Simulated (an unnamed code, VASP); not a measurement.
**One calculation of SiGeC, two programs**

Contents of INCAR:

```
SYSTEM = SiGeC
PREC = Accurate
ENCUT = 520
EDIFF = 1E-6
ISMEAR = 0
SIGMA = 0.1
LREAL = .FALSE.
LASPH = .TRUE.
NELM = 200
ALGO = Normal
ISIF = 2
LWAVE = .FALSE.
LCHARG = .TRUE.
ISPIN = 2
MAGMOM = 0 0 2
LORBIT = 11
LDIPOL = .TRUE.
IDIPOL = 3
DIPOL = 0.5 0.5 0.301
GGA = PE
IVDW = 12
LELF = .TRUE.
LVHAR = .TRUE.
LVACPOTAV = .TRUE.
NBANDS = 22
GGA_COMPAT = .FALSE.
NELMDL = -8
```

Contents of KPOINTS:

```
Automatic mesh
0
G
  9 9 1
  0 0 0
```

POSCAR

```
SiGeC
1.0
    3.9206517267      0.0000000000      0.0000000000
   -1.9603258633      3.3953839947      0.0000000000
    0.0000000000      0.0000000000     16.0880094219
Si Ge C
1 1 1
Direct
    0.3333333333      0.6666666667      0.2851819204
    0.6666666667      0.3333333334      0.2486323755
    0.6666666667      0.8333333334      0.3691295874
```

Input for the unnamed code:

```yaml
crystal:
  lattice:
    - [3.9206517267, 0.0, 0.0]
    - [-1.9603258633, 3.3953839947, 0.0]
    - [0.0, 0.0, 16.0880094219]
  atoms:
    - { symbol: Si, position: [0.3333333333, 0.6666666667, 0.2851819204] }
    - { symbol: Ge, position: [0.6666666667, 0.3333333334, 0.2486323755] }
    - { symbol: C, position: [0.6666666667, 0.8333333334, 0.3691295874], spin: 2.0 }
kpoints:
  mp_grid: { grid: [9, 9, 1] }
hamiltonian:
  xc: pbe
  pseudopotentials: { kind: paw, source: dft }
  dispersion: d3bj
scf:
  occupations: { method: gaussian, width: 0.1 }
output:
  forces: true
  eigenvalues: true
magnetization:
  spin_polarized: true
efield:
  axis: 3
  dipole_correction: true
  ramp_width: 0.04
```

Alike in both runs: task single point; functional PBE; dispersion D3(BJ); k mesh 9 × 9 × 1; occupations gaussian, width 0.1 eV; collinear spin.

|  | VASP | unnamed code |
| --- | --- | --- |
| version | VASP 6.6.1 | unnamed code |
| potentials or method | VASP PAW PBE potentials, release 64 (Si, Ge_d, C) | scalar-relativistic, plane waves |
| plane-wave cutoff (eV) | 520 | 820 |
| valence electrons in the cell | 22 | 22 |

|  | VASP | unnamed code | unnamed code less VASP |
| --- | --- | --- | --- |
| gap on the k mesh at the Fermi level (eV) | 0.52 | 0.52 | +0.001 |
| rms of the force components (eV/Å) | 0.842 | 0.838 | -0.0035 |
| net moment per atom (μB) | 0.00 | 0.00 | 0.000 |

Atom by atom the forces differ by 0.013 eV/Å (rms over components). The unnamed code's warnings: seeded moment not kept.

Cost of the runs:

|  | unnamed code | VASP |
| --- | --- | --- |
| wall time | 135 s | not given |
| run on | 1 thread | 1 core |
| processor | Arm Neoverse V2 | virtual AMD Turin |
| launch command | `dft run input.yaml --threads 1 --pin off --max-ram 3072MiB --backend cpu --events-out ev --progress --plain --runs-dir out` | `mpirun -np 1 vasp_std > vasp.out` |

Each time is that of a single run on a shared host, so it is rough. A run may also have computed things that aren't shown. The unnamed code was a development build.
